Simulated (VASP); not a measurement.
Input of a VASP 6.6.1 run:

INCAR

```
SYSTEM = Ta
PREC = Accurate
ENCUT = 400
EDIFF = 1E-8
ISMEAR = -1
SIGMA = 0.08
LREAL = .FALSE.
LASPH = .TRUE.
NELM = 120
ALGO = Normal
ISIF = 2
LWAVE = .FALSE.
LCHARG = .FALSE.
GGA = PS
LEFG = .TRUE.
NBANDS = 12
GGA_COMPAT = .FALSE.
```

Contents of KPOINTS:

```
Automatic mesh
0
G
  17 17 17
  0 0 0
```

Contents of POSCAR:

```
Ta
1.0
   -1.6512800000      1.6512800000      1.6017416000
    1.6512800000     -1.6512800000      1.6017416000
    1.6512800000      1.6512800000     -1.6017416000
Ta
1
Direct
    0.0000000000      0.0000000000      0.0000000000
```

Potentials or basis: VASP PAW PBE potentials, release 64 (Ta_pv).

Run with:

```console
$ cat potpaw_PBE.64/Ta_pv/POTCAR > POTCAR
$ mpirun -np 1 vasp_std > vasp.out
```

Task: What does it give for the band gap on the k mesh?

Result: Zero (an odd number of electrons rules out a gap without spin polarisation).

Task: Predict the pressure.

Result: 2.8 GPa.

Stress tensor (GPa, compression positive):
```
1.60 0.00 0.00
0.00 1.60 0.00
0.00 0.00 5.14
```

Caveat: the cell differs from its parent crystal (zz strain of -3 %); without QUAD_EFG the Cq values of the log hold for a quadrupole moment of 1 mb, not for the nuclei; the PAW data sets were made with another functional, which shifts forces and pressure a little; spin-orbit coupling is left out, which moves the levels of the heavy elements.

Time and hardware: the VASP run behind this took 23 s of wall time on one MPI rank of Intel Xeon 8481C. The host was shared with other jobs.
